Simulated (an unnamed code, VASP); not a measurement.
**One calculation of K, two programs**

```
K
1.0
     0.00000    4.38545    4.38545
     4.38545    0.00000    4.38545
     4.38545    4.38545    0.00000
K
2
Direct
  0.87500 0.87500 0.87500
  0.12500 0.12500 0.12500
```

Change from the starting cell: volume scaled by 0.76, PAW files.

Alike in both runs: task single point; functional PBE; k mesh 8 × 8 × 8; occupations fermi-dirac, width 0.1 eV; no spin polarisation.

|  | VASP | unnamed code |
| --- | --- | --- |
| version | VASP 6.6.1 | unnamed code |
| potentials or method | VASP PAW PBE potentials, release 64 (K_sv) | PAW with the unnamed code's default frozen-core files, scalar-relativistic |
| plane-wave cutoff (eV) | 520 | 420 |
| valence electrons in the cell | 18 | 18 |

|  | VASP | unnamed code | unnamed code less VASP |
| --- | --- | --- | --- |
| pressure (GPa) | 0.5 | 0.5 | +0.01 |

The functional is the same, so the differences come from potentials, cutoffs and numerics.

Time and hardware:

- unnamed code: 4.3 s of wall time on 1 thread of an Arm Neoverse V1, started by `dft run input.yaml --threads 1 --pin off --max-ram 2048MiB --backend cpu --events-out ev --progress --plain --runs-dir out`.

Each time is that of a single run on a shared host, so it is rough. A run may also have computed things that aren't shown. The unnamed code was a development build.
